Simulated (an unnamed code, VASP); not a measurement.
# Two plane-wave programs on Bi2Te3

The input INCAR:

```
SYSTEM = Bi2Te3
PREC = Accurate ; ENCUT = 500
EDIFF = 1E-6 ; ISMEAR = 0
SIGMA = 0.01 ; LREAL = .False.
LASPH = .True. ; NELM = 120
ALGO = Normal ; ISIF = 2
LWAVE = .False. ; LCHARG = .False.
GGA = CA ; NBANDS = 32
GGA_COMPAT = .False.
```

Contents of KPOINTS:

```
Automatic mesh
0
Gamma
  3 3 3
  0 0 0
```

POSCAR

```
Bi2Te3
1.0
    2.2085000000      1.2750780700      9.9466666700
   -2.2085000000      1.2750780700      9.9466666700
    0.0000000000     -2.5501561400      9.9466666700
Bi Te
2 3
Direct
    0.1880000000      0.1880000000      0.1880000000
    0.5980000000      0.5980000000      0.5980000000
    0.3890000000      0.3890000000      0.3890000000
    0.8000000000      0.8000000000      0.8000000000
    0.0000000000      0.0000000000      0.0000000000
```

Input for the unnamed code:

```yaml
crystal:
  lattice:
    - [2.2085, 1.27507807, 9.94666667]
    - [-2.2085, 1.27507807, 9.94666667]
    - [0.0, -2.55015614, 9.94666667]
  atoms:
    - { symbol: Bi, position: [0.188, 0.18800000000000003, 0.188] }
    - { symbol: Bi, position: [0.598, 0.5980000000000001, 0.598] }
    - { symbol: Te, position: [0.389, 0.389, 0.389] }
    - { symbol: Te, position: [0.8, 0.8, 0.8] }
    - { symbol: Te, position: [0.0, 0.0, 0.0] }
basis:
  ecutwfc: 630.0
  xc_grid: 3
kpoints:
  mp_grid:
    grid: [3, 3, 3]
hamiltonian:
  xc: lda
scf:
  mixing:
    algorithm: broyden
    beta: 0.2
    ndim: 8
  occupations:
    method: fixed
output:
  forces: true
  stress: true
```

Alike in both runs: task single point; functional LDA; k mesh 3 × 3 × 3; no spin polarisation.

|  | VASP | unnamed code |
| --- | --- | --- |
| version | VASP 6.6.1 | unnamed code |
| potentials or method | VASP PAW LDA potentials, release 64 (Bi_d, Te), cutoff 500 eV | plane waves, PAW |
| occupations | gaussian, width 0.01 eV | fixed |
| valence electrons in the cell | 48 | 78 |

The unnamed code gave:

```
pressure (GPa)                                                : -2.1
traceless stress, the component that is largest in VASP (GPa) : -0.44
rms of the force components (eV/Å)                            : 0.475
```

Task: Estimate VASP's values.

Result: Pressure (GPa): -2.0; traceless stress, the component that is largest in VASP (GPa): -0.45; rms of the force components (eV/Å): 0.484.

LDA's correlation is that of Perdew and Zunger in VASP and of Perdew and Wang (1992) in the unnamed code. Atom by atom the forces differ by 0.011 eV/Å (rms over components). VASP's potentials hold 48 valence electrons a cell and the unnamed code's 78, so a difference there can come from the potentials and not from the codes.

The k mesh is coarse, so the values compare programs but aren't converged. Neither program's run includes spin-orbit coupling.
